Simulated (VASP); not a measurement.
Wanted: the native input for a VASP 6.6.1 run.

- Task: single point
- Functional: PBEsol
- Potentials or basis: VASP PAW PBE potentials, release 64 (Se, Zn)
- Cutoff: 500 eV
- k mesh: 4 × 4 × 4
- Occupations: fermi-dirac, width 0.05 eV
- Spin: no spin polarisation
- Dipole correction: no
- Further INCAR settings: ALGO = Normal; EDIFF = 1e-06; NBANDS = 60

The structure of ZnSe2 lies in POSCAR:

```
ZnSe2
1.0
    6.3741290000      0.0000000000      0.0000000000
    0.0000000000      6.3741290000      0.0000000000
    0.0000000000      0.0000000000      6.3741290000
Se Zn
8 4
Direct
    0.3914770000      0.3914770000      0.3914770000
    0.6085230000      0.8914770000      0.1085230000
    0.1085230000      0.6085230000      0.8914770000
    0.8914770000      0.1085230000      0.6085230000
    0.6085230000      0.6085230000      0.6085230000
    0.3914770000      0.1085230000      0.8914770000
    0.8914770000      0.3914770000      0.1085230000
    0.1085230000      0.8914770000      0.3914770000
    0.0000000000      0.0000000000      0.0000000000
    0.0000000000      0.5000000000      0.5000000000
    0.5000000000      0.0000000000      0.5000000000
    0.5000000000      0.5000000000      0.0000000000
```

The input as run:

INCAR

```
PREC = Accurate
ENCUT = 500
EDIFF = 1E-6
ISMEAR = -1
SIGMA = 0.05
LREAL = F
LASPH = T
NELM = 120
ALGO = Normal
ISIF = 2
LWAVE = F
LCHARG = T
GGA = PS
LELF = T
LVHAR = T
NBANDS = 60
GGA_COMPAT = F
```

KPOINTS

```
Automatic mesh
0
Gamma
  4 4 4
```

Potentials or basis: VASP PAW PBE potentials, release 64 (Se, Zn).

The run is started by

```sh
$ cat potpaw_PBE.64/Se/POTCAR potpaw_PBE.64/Zn/POTCAR > POTCAR
$ mpirun -np 1 vasp_std > vasp.out
```

Results of the run:

```
Pressure               : -3.6 GPa
Largest force          : 0.018 eV/Å
Band gap on the k mesh : 0.73 eV (least direct gap 0.86 eV)
```

Caveat: the cell stands under tension; the PAW data sets were made with another functional, which shifts forces and pressure a little.

It took 2.9 min on 1 thread of AMD EPYC 7R13 Processor (Zen 3), with other jobs on the host, peak memory 0.35 GiB.
